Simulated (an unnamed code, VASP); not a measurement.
# Al2Ru: VASP beside the unnamed code

The input POSCAR:

```
Al2Ru
1.0
   -1.5748567099      1.5748567099      4.2372364874
    1.5748567099     -1.5748567099      4.2372364874
    1.5748567099      1.5748567099     -4.2372364874
Al Ru
2 1
Direct
    0.6593576066      0.6593576066      0.0000000000
    0.3406423934      0.3406423934      0.0000000000
    0.0000000000      0.0000000000      0.0000000000
```

INCAR.step1

```
PREC = Accurate ; ENCUT = 520
ISMEAR = -4 ; SIGMA = 0.1
LREAL = F ; LASPH = T
NELM = 60 ; NBANDS = 17
GGA = PE ; ALGO = Normal
EDIFF = 1E-4 ; LWAVE = T
LCHARG = F
```

Contents of INCAR.step2:

```
PREC = Accurate ; ENCUT = 520
EDIFF = 1E-6 ; ISMEAR = -4
SIGMA = 0.1 ; LREAL = F
LASPH = T ; NELM = 60
ALGO = Normal ; ISIF = 2
LWAVE = F ; LCHARG = T
METAGGA = R2SCAN ; LMIXTAU = T
LELF = T ; LVHAR = T
NBANDS = 17 ; ISTART = 1
```

The input KPOINTS:

```
Automatic mesh
0
Gamma
  18 18 18
```

Input for the unnamed code:

```yaml
crystal:
  lattice:
    - [-1.5748567099, 1.5748567099, 4.2372364874]
    - [1.5748567099, -1.5748567099, 4.2372364874]
    - [1.5748567099, 1.5748567099, -4.2372364874]
  atoms:
    - { symbol: Al, position: [0.6593576066, 0.6593576066, 0.0] }
    - { symbol: Al, position: [0.3406423934, 0.3406423934, 0.0] }
    - { symbol: Ru, position: [0.0, 0.0, 0.0] }
basis:
  precision: f64
kpoints:
  mp_grid: { grid: [18, 18, 18] }
hamiltonian:
  xc: r2scan
  pseudopotentials: { kind: paw, source: jth }
scf:
  occupations: { method: tetrahedron_uncorrected }
  eigensolver: { kind: davidson }
output:
  forces: true
  eigenvalues: true
  stress: true
```

Alike in both runs: task single point; functional r2SCAN; k mesh 18 × 18 × 18; no spin polarisation.

|  | VASP | unnamed code |
| --- | --- | --- |
| version | VASP 6.6.1 | unnamed code |
| potentials or method | VASP PAW PBE potentials, release 64 (Al, Ru_pv) | scalar-relativistic, plane waves |
| plane-wave cutoff (eV) | 520 | 500 |
| occupations | tetrahedron | tetrahedron-uncorrected |
| valence electrons in the cell | 20 | 22 |

The unnamed code gave:

| Property | Result |
| --- | --- |
| gap on the k mesh at the Fermi level (eV) | none |
| pressure (GPa) | -2.9 |
| traceless stress, the component that is largest in VASP (GPa) | 0.60 |
| rms of the force components (eV/Å) | 0.015 |

Question: What did VASP give for the same quantities?

Answer: gap on the k mesh at the Fermi level (eV): none; pressure (GPa): -3.9; traceless stress, the component that is largest in VASP (GPa): 0.51; rms of the force components (eV/Å): 0.022.

VASP's potentials were made for PBE, not for r2SCAN. Atom by atom the forces differ by 0.006 eV/Å (rms over components). A gap of «none» marks a metal or a gap that the smearing closes. VASP's potentials hold 20 valence electrons a cell and the unnamed code's 22, so a difference there can come from the potentials and not from the codes. The unnamed code's warnings: band table not solved further, radial quadrature taken.

Run times:

|  | VASP | unnamed code |
| --- | --- | --- |
| wall time | not given | 6.5 min |
| run on | 1 core | 1 thread |
| processor | virtual AMD Turin | Arm Neoverse V2 |
| launch command | `mpirun -np 1 vasp_std > vasp.out` | `dft run input.yaml --threads 1 --pin off --max-ram 2560MiB --backend cpu --events-out ev --progress --plain --runs-dir out` |

Each run was timed once on a host shared with other jobs, which can slow it. A run may also have computed things that aren't shown. The unnamed code was a development build. These times show the scale of the cost.
